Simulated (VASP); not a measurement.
## PtSeO: single point with PBE

System: PtSeO, a slab with vacuum.

```
CELL_PARAMETERS angstrom
3.90647 0.00000 0.00000
-1.95324 3.38310 0.00000
0.00000 0.00000 29.70598
ATOMIC_POSITIONS crystal
Pt 0.33333 0.66667 0.30178
O 0.66667 0.33333 0.33403
Se 0.66667 0.33333 0.27310
```

```json
{
  "Program": "VASP 6.6.1",
  "Task": "single point",
  "Functional": "PBE",
  "Potentials or basis": "VASP PAW PBE potentials, release 64 (Pt, O, Se)",
  "Cutoff": "520 eV",
  "k mesh": "12 × 12 × 1",
  "Occupations": "gaussian, width 0.01 eV",
  "Spin": "no spin polarisation",
  "Dipole correction": "yes",
  "Further INCAR settings": "ALGO = Normal; EDIFF = 1e-06; NBANDS = 18"
}
```

```json
{"Largest force": "0.736 eV/Å", "Band gap on the k mesh": "1.31 eV (least direct gap 1.37 eV)"}
```

Forces in eV/Å, atoms in the order of the input:
```
Pt   0.000  0.000  0.047
O    0.000  0.000  0.689
Se   0.000  0.000 -0.736
```

Levels at points of the mesh, in eV from the valence-band top:
```
           k point  band 7  band 8  band 9  band 10  band 11  band 12  band 13  band 14  band 15  band 16
(0.00, 0.00, 0.00)   -3.40   -1.68   -0.48    -0.48    -0.22     1.87     1.87     2.69     4.13     4.65
(0.50, 0.00, 0.00)   -3.26   -2.45   -2.07    -1.56    -0.69     1.56     2.07     4.44     5.97     6.89
```

It took 4.2 min on 1 thread of Oxide Virtual Turin-like Processor (shared host), peak memory 0.55 GiB.

Caveat: spin-orbit coupling is left out, which moves the levels of the heavy elements.
